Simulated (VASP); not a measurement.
# Cd16S15I (a cell with a defect) in VASP: single point with PBE

Aim: the single point of Cd16S15I (a cell with a defect) with PBE.

Everything below comes from runs of VASP 6.6.1. Logs are shortened: lines on timing, memory, paths and dates and some standing lists are left out, and cuts for length are marked.

### Step 1. The cell of the first run

The cell holds a defect, 32 atoms: a = 8.338 Å, b = 8.338 Å, c = 13.559 Å, α = 90.00°, β = 90.00°, γ = 120.00°.

### Step 2. Single point, PBE

INCAR reads:

```
PREC = Accurate
ENCUT = 520
EDIFF = 1E-6
ISMEAR = -1
SIGMA = 0.01
LREAL = Auto
LASPH = True
NELM = 100
ALGO = Normal
ISIF = 2
LWAVE = False
LCHARG = False
GGA = PE
NBANDS = 166
NELECT = 288.0
```

KPOINTS reads:

```
regular mesh
0
Gamma
  3 3 2
```

POSCAR reads:

```
Cd16S15I
1.0
    8.3376761990      0.0000000000      0.0000000000
   -4.1688380995      7.2206393969      0.0000000000
    0.0000000000      0.0000000000     13.5592348200
Cd I S
16 1 15
Direct
    0.3333333333      0.1666666667      0.2094977676
    0.3333333333      0.1666666667      0.7530832862
    0.3343464452      0.6671732226      0.2480880707
    0.3369674727      0.6684837363      0.7541434539
    0.8328267774      0.1656535548      0.2480880707
    0.8315162637      0.1630325273      0.7541434539
    0.8328267774      0.6671732226      0.2480880707
    0.8315162637      0.6684837363      0.7541434539
    0.1646475448      0.3353524552     -0.0040908561
    0.1479463106      0.3520536894      0.5112085338
    0.1646475448      0.8292950896     -0.0040908561
    0.1479463106      0.7958926212      0.5112085338
    0.6707049104      0.3353524552     -0.0040908561
    0.7041073788      0.3520536894      0.5112085338
    0.6666666667      0.8333333333      0.0029062756
    0.6666666667      0.8333333333      0.5046220186
    0.3333333333      0.1666666667      0.4306257532
    0.3333333333      0.1666666667      0.9406581415
    0.3368538457      0.6684269228      0.4371998233
    0.3366169898      0.6683084949      0.9397733206
    0.8315730772      0.1631461543      0.4371998233
    0.8316915051      0.1633830102      0.9397733206
    0.8315730772      0.6684269228      0.4371998233
    0.8316915051      0.6683084949      0.9397733206
    0.1627130227      0.3372869773      0.1847046175
    0.1659634325      0.3340365675      0.6936841208
    0.1627130227      0.8254260454      0.1847046175
    0.1659634325      0.8319268650      0.6936841208
    0.6745739546      0.3372869773      0.1847046175
    0.6680731350      0.3340365675      0.6936841208
    0.6666666667      0.8333333333      0.1906772365
    0.6666666667      0.8333333333      0.6897962674
```

Potentials or basis: VASP PAW PBE potentials, release 64 (Cd, I, S).

Command:

```sh
cat potpaw_PBE.64/Cd/POTCAR potpaw_PBE.64/I/POTCAR potpaw_PBE.64/S/POTCAR > POTCAR
mpirun -np 1 vasp_std > vasp.out
```

OUTCAR:

```text
PREC = Accurate
   ENCUT = 520
   EDIFF = 1E-6
   ISMEAR = -1
   LREAL = Auto
   LASPH = True
   NELM = 100
   ISIF = 2
   GGA = PE
   NELECT = 288.0

 ion  position               nearest neighbor table
   1  0.333  0.167  0.209-  25 2.49  29 2.49  27 2.49  17 3.00   9 3.78  13 3.78  11 3.78
   2  0.333  0.167  0.753-  18 2.54  26 2.55  30 2.55  28 2.55
   3  0.334  0.667  0.248-  31 2.52  27 2.53  25 2.53  19 2.56
   4  0.337  0.668  0.754-  20 2.52  32 2.54  26 2.55  28 2.55
   5  0.833  0.166  0.248-  31 2.52  25 2.53  29 2.53  21 2.56
   6  0.832  0.163  0.754-  22 2.52  32 2.54  26 2.55  30 2.55
   7  0.833  0.667  0.248-  31 2.52  27 2.53  29 2.53  23 2.56
   8  0.832  0.668  0.754-  24 2.52  32 2.54  28 2.55  30 2.55
   9  0.165  0.335  0.996-  22 2.52  20 2.52  18 2.55  25 2.56   1 3.78
  10  0.148  0.352  0.511-  26 2.49  21 2.51  19 2.51  17 2.89  14 3.70  12 3.70
  11  0.165  0.829  0.996-  24 2.52  20 2.52  18 2.55  27 2.56   1 3.78
  12  0.148  0.796  0.511-  28 2.49  23 2.51  19 2.51  17 2.89  10 3.70  14 3.70
  13  0.671  0.335  0.996-  22 2.52  24 2.52  18 2.55  29 2.56   1 3.78
  14  0.704  0.352  0.511-  30 2.49  23 2.51  21 2.51  17 2.89  10 3.70  12 3.70
  15  0.667  0.833  0.003-  24 2.53  20 2.53  22 2.53  31 2.55
  16  0.667  0.833  0.505-  32 2.51  23 2.55  19 2.55  21 2.55
  17  0.333  0.167  0.431-  10 2.89  14 2.89  12 2.89   1 3.00
  18  0.333  0.167  0.941-   2 2.54   9 2.55  13 2.55  11 2.55
  19  0.337  0.668  0.437-  10 2.51  12 2.51  16 2.55   3 2.56
  20  0.337  0.668  0.940-   4 2.52  11 2.52   9 2.52  15 2.53
[... 10 lines left out ...]
  31  0.667  0.833  0.191-   7 2.52   3 2.52   5 2.52  15 2.55
  32  0.667  0.833  0.690-  16 2.51   8 2.54   4 2.54   6 2.54

  LATTYP: Found a hexagonal cell.
 ALAT       =     8.3376761990
 C/A-ratio  =     1.6262606626

  Lattice vectors:

 A1 = (   8.3376761990,   0.0000000000,   0.0000000000)
 A2 = (  -4.1688380995,   7.2206393969,   0.0000000000)
 A3 = (   0.0000000000,   0.0000000000,  13.5592348200)

Analysis of symmetry for initial positions (statically):
=====================================================================
 Subroutine PRICEL returns:
 Original cell was already a primitive cell.

 Routine SETGRP: Setting up the symmetry group for a
 hexagonal supercell.

 Subroutine GETGRP returns: Found  6 space group operations
 (whereof  2 operations were pure point group operations)
 out of a pool of 24 trial point group operations.

The static configuration has the point symmetry C_1h.
 The point group associated with its full space group is C_3v.

Analysis of symmetry for dynamics (positions and initial velocities):
=====================================================================
 Subroutine PRICEL returns:
 Original cell was already a primitive cell.

 Routine SETGRP: Setting up the symmetry group for a
 hexagonal supercell.

 Subroutine GETGRP returns: Found  6 space group operations
 (whereof  2 operations were pure point group operations)
 out of a pool of 24 trial point group operations.

The dynamic configuration has the point symmetry C_1h.
 The point group associated with its full space group is C_3v.

 Subroutine INISYM returns: Found  6 space group operations
 (whereof  2 operations are pure point group operations),
 and found     1 'primitive' translations

----------------------------------------------------------------------------------------

                                     Primitive cell

  volume of cell :     816.3114

  direct lattice vectors                    reciprocal lattice vectors
     8.337676199  0.000000000  0.000000000     0.119937495  0.069245945  0.000000000
    -4.168838100  7.220639397  0.000000000     0.000000000  0.138491890  0.000000000
     0.000000000  0.000000000 13.559234820     0.000000000  0.000000000  0.073750474

  length of vectors
     8.337676199  8.337676199 13.559234820     0.138491890  0.138491890  0.073750474

  position of ions in fractional coordinates (direct lattice)
     0.333333333  0.166666667  0.209497768
     0.333333333  0.166666667  0.753083286
     0.334346445  0.667173223  0.248088071
     0.336967473  0.668483736  0.754143454
     0.832826777  0.165653555  0.248088071
     0.831516264  0.163032527  0.754143454
[... 24 lines left out ...]
     0.666666667  0.833333333  0.190677237
     0.666666667  0.833333333  0.689796267

  ion indices of the primitive-cell ions
   primitive index   ion index
                 1           1
                 2           2
                 3           3
                 4           4
                 5           5
                 6           6
[... 24 lines left out ...]
                31          31
                32          32

----------------------------------------------------------------------------------------

 KPOINTS: regular mesh

Automatic generation of k-mesh.
 Grid dimensions read from file:
 generate k-points for:    3    3    2

 Generating k-lattice:

  Cartesian coordinates                     Fractional coordinates (reciprocal lattice)
     0.039979165  0.023081982  0.000000000     0.333333333 -0.000000000  0.000000000
     0.000000000  0.046163963  0.000000000     0.000000000  0.333333333  0.000000000
     0.000000000  0.000000000  0.036875237     0.000000000  0.000000000  0.500000000

  Length of vectors
     0.046163963  0.046163963  0.036875237

  Shift w.r.t. Gamma in fractional coordinates (k-lattice)
     0.000000000  0.000000000  0.000000000

 Subroutine IBZKPT returns following result:
 ===========================================

 Found      6 irreducible k-points:

 Following reciprocal coordinates:
            Coordinates               Weight
  0.000000  0.000000  0.000000      1.000000
  0.333333  0.000000  0.000000      6.000000
  0.333333  0.333333  0.000000      2.000000
  0.000000  0.000000  0.500000      1.000000
  0.333333  0.000000  0.500000      6.000000
  0.333333  0.333333  0.500000      2.000000
   k-points           NKPTS =      6   k-points in BZ     NKDIM =      6   number of bands    NBANDS=    166
   number of dos      NEDOS =    301   number of ions     NIONS =     32
   total plane-waves  NPLWV = 442368
   dimension x,y,z NGX =    64 NGY =   64 NGZ =  108
   dimension x,y,z NGXF=   128 NGYF=  128 NGZF=  216
   ions per type =              16   1  15
   NGX,Y,Z   is equivalent  to a cutoff of  12.76, 12.76, 13.24 a.u.
   NGXF,Y,Z  is equivalent  to a cutoff of  25.52, 25.52, 26.48 a.u.
 SYSTEM =  unknown system
   PREC   = accura    normal or accurate (medium, high low for compatibility)
   ISTART =      0    job   : 0-new  1-cont  2-samecut
   ICHARG =      2    charge: 1-file 2-atom 10-const
   ISPIN  =      1    spin polarized calculation?
   LNONCOLLINEAR =      F non collinear calculations
   LSORBIT =      F    spin-orbit coupling
   LASPH  =      T    aspherical Exc in radial PAW
   ENCUT  =  520.0 eV  38.22 Ry    6.18 a.u.  15.50 15.50 25.21*2*pi/ulx,y,z
   NELM   =    100;   NELMIN=  2; NELMDL= -5     # of ELM steps
   EDIFF  = 0.1E-05   stopping-criterion for ELM
   LREAL  =      T    real-space projection
   EDIFFG = 0.1E-04   stopping-criterion for IOM
   NSW    =      0    number of steps for IOM
   IBRION =     -1    ionic relax: 0-MD 1-quasi-New 2-CG
   NFREE  =      0    steps in history (QN), initial steepest desc. (CG)
   ISIF   =      2    stress and relaxation
   ISYM   =      2    0-nonsym 1-usesym 2-fastsym
   POTIM  = 0.5000    time-step for ionic-motion
   TEBEG  =    0.0;   TEEND  =   0.0 temperature during run
   PSTRESS=    0.0 pullay stress
   NELECT =     288.0000    total number of electrons
   NUPDOWN=      -1.0000    fix difference up-down
   EMIN   =  10.00;   EMAX   =-10.00  energy-range for DOS
   EFERMI =   0.00;   METHOD = LEGACY
   ISMEAR =    -1;   SIGMA  =   0.01  broadening in eV -4-tet -1-fermi 0-gaus
   EFERMI_NEDOS =   21; number of points for ismear=-14 and -15
   IALGO  =     38    algorithm
   IMIX   =      4    mixing-type and parameters
     AMIX     =   0.40;   BMIX     =  1.00
     AMIX_MAG =   1.60;   BMIX_MAG =  1.00
  volume/ion in A,a.u.               =      25.51       172.15
  Fermi-wavevector in a.u.,A,eV,Ry     =   1.156788  2.186012 18.206746  1.338158
  Thomas-Fermi vector in A             =   2.293405
   LORBIT       =      0    0 simple, 1 ext, 2 COOP (PROOUT), +10 PAW based schemes
   GGA     = PE    functional components
   LHFCALC =     F    Hartree Fock is set to
   AEXX    =    0.0000 exact exchange contribution
   IVDW    =     0    specifies the selected vdW correction
   LEPSILON=     F    determine dielectric tensor
   LRPA    =     F    only Hartree local field effects (RPA)
 non-spin polarized calculation
  energy-cutoff  :      520.00
  volume of cell :      816.31
 maximum number of plane-waves:     22010
 NGX is ok and might be reduce to    64
   NGX = 31   NGY = 31   NGZ = 51

 number of electron     288.0000005 magnetization

 Free energy of the ion-electron system (eV)
  ---------------------------------------------------
  ext. energy  EPLUGINS =         0.00000000
  ---------------------------------------------------
  free energy    TOTEN  =       -97.31457734 eV

  energy without entropy =      -97.31457734  energy(sigma->0) =      -97.31457734

 E-fermi :   1.5272     XC(G=0):  -9.0458

 val. band max:        1.2922342807   @ k =   0.0000   0.0000   0.0000
 cond. band min:       2.4633093389   @ k =   0.0000   0.0000   0.0000
 fundamental gap:      1.1710750582
 Fermi energy:         1.5271623048

 k-point     1 :       0.0000    0.0000    0.0000
  band No.  band energies     occupation
      1     -11.3413      2.00000
      2     -10.9354      2.00000
      3     -10.7942      2.00000
      4     -10.7734      2.00000
      5     -10.6692      2.00000
      6     -10.6692      2.00000
[... 148 lines left out ...]
    155       4.9543      0.00000
    156       5.0674      0.00000

 k-point     2 :       0.3333    0.0000    0.0000
  band No.  band energies     occupation
      1     -11.3144      2.00000
      2     -10.8878      2.00000
      3     -10.7497      2.00000
      4     -10.7257      2.00000
      5     -10.7114      2.00000
      6     -10.6705      2.00000
[... 148 lines left out ...]
    155       5.3271      0.00000
    156       5.3401      0.00000

 k-point     3 :       0.3333    0.3333    0.0000
  band No.  band energies     occupation
      1     -11.3007      2.00000
      2     -10.8247      2.00000
      3     -10.8007      2.00000
      4     -10.7036      2.00000
      5     -10.6432      2.00000
      6     -10.6358      2.00000
[... 148 lines left out ...]
    155       5.6079      0.00000
    156       5.6569      0.00000

 k-point     4 :       0.0000    0.0000    0.5000
  band No.  band energies     occupation
      1     -11.3397      2.00000
      2     -10.9049      2.00000
      3     -10.8862      2.00000
      4     -10.6965      2.00000
      5     -10.6669      2.00000
      6     -10.6669      2.00000
[... 148 lines left out ...]
    155       4.9766      0.00000
    156       5.1299      0.00000

 k-point     5 :       0.3333    0.0000    0.5000
  band No.  band energies     occupation
      1     -11.3136      2.00000
      2     -10.8657      2.00000
      3     -10.8130      2.00000
      4     -10.7256      2.00000
      5     -10.6681      2.00000
      6     -10.6530      2.00000
[... 148 lines left out ...]
    155       5.2923      0.00000
    156       5.4147      0.00000

 k-point     6 :       0.3333    0.3333    0.5000
  band No.  band energies     occupation
      1     -11.3003      2.00000
      2     -10.8144      2.00000
      3     -10.7918      2.00000
      4     -10.6951      2.00000
      5     -10.6943      2.00000
      6     -10.6711      2.00000
[... 148 lines left out ...]
    155       5.7508      0.00000
    156       5.8374      0.00000
 [bands above 156 left out]

------------------------ aborting loop because EDIFF is reached ----------------------------------------

  FORCE on cell =-STRESS in cart. coord.  units (eV):
  Direction    XX          YY          ZZ          XY          YZ          ZX
  --------------------------------------------------------------------------------------
  -------------------------------------------------------------------------------------
  Total        6.7873616      6.7873616      7.3442629      0.0000000      0.0000000      0.0000000
  in kB       13.3215790     13.3215790     14.4146112      0.0000000      0.0000000      0.0000000
  external PRESSURE =      13.6859231 kB  Pullay stress =       0.0000000 kB

 VOLUME and BASIS-vectors are now :
 -----------------------------------------------------------------------------
  energy-cutoff  :      520.00
  volume of cell :      816.31
      direct lattice vectors                 reciprocal lattice vectors
     8.337676199  0.000000000  0.000000000     0.119937495  0.069245945  0.000000000
    -4.168838100  7.220639397  0.000000000     0.000000000  0.138491890  0.000000000
     0.000000000  0.000000000 13.559234820     0.000000000  0.000000000  0.073750474

 POSITION                                       TOTAL-FORCE (eV/Angst)
 -----------------------------------------------------------------------------------
      2.08442      1.20344      2.84063         0.000000     -0.000000      0.031099
      2.08442      1.20344     10.21123         0.000000     -0.000000     -0.028204
      0.00634      4.81742      3.36388         0.007394      0.004269      0.020012
      0.02273      4.82688     10.22561        -0.000391     -0.000226     -0.018219
      6.25326      1.19612      3.36388         0.000000     -0.008537      0.020012
      6.25326      1.17720     10.22561         0.000000      0.000452     -0.018219
[... 24 lines left out ...]
      2.08442      6.01720      2.58544         0.000000     -0.000000     -0.002069
      2.08442      6.01720      9.35311         0.000000     -0.000000      0.007542
 -----------------------------------------------------------------------------------
    total drift:                               -0.000006      0.000004     -0.000588

  FREE ENERGIE OF THE ION-ELECTRON SYSTEM (eV)
  ---------------------------------------------------
  free  energy   TOTEN  =       -97.3145773431 eV

  energy  without entropy=      -97.3145773431  energy(sigma->0) =      -97.31457734
```

It took 13 min on 1 thread of Intel Xeon 6975P-C (Granite Rapids), shared host; peak memory 1.2 GiB.

Results:

- Free energy: -97.3146 eV
- Largest force: 0.031 eV/Å

Forces on the atoms (eV/Å):
```
Cd   0.000  0.000  0.031
Cd   0.000  0.000 -0.028
Cd   0.007  0.004  0.020
Cd   0.000  0.000 -0.018
Cd   0.000 -0.009  0.020
Cd   0.000  0.000 -0.018
Cd  -0.007  0.004  0.020
Cd   0.000  0.000 -0.018
Cd  -0.008  0.004 -0.001
Cd   0.008 -0.005 -0.014
Cd   0.000 -0.009 -0.001
Cd   0.000  0.009 -0.014
Cd   0.008  0.004 -0.001
Cd  -0.008 -0.005 -0.014
Cd   0.000  0.000  0.009
Cd   0.000  0.000 -0.002
I    0.000  0.000 -0.022
S    0.000  0.000  0.017
S    0.007  0.004 -0.020
S    0.002  0.001  0.007
S    0.000 -0.008 -0.020
S    0.000 -0.002  0.007
S   -0.007  0.004 -0.020
S   -0.002  0.001  0.007
S   -0.005  0.003 -0.002
S    0.002 -0.001  0.023
S    0.000 -0.006 -0.002
S    0.000  0.003  0.023
S    0.005  0.003 -0.002
S   -0.002 -0.001  0.023
S    0.000  0.000 -0.002
S    0.000  0.000  0.008
```

Caveat: the cell carries a net charge on a neutralising background, which shifts energy and pressure; the cell is charged against a uniform background, so pressure and absolute levels hang on convention; spin-orbit coupling is left out, which moves the levels of the heavy elements.
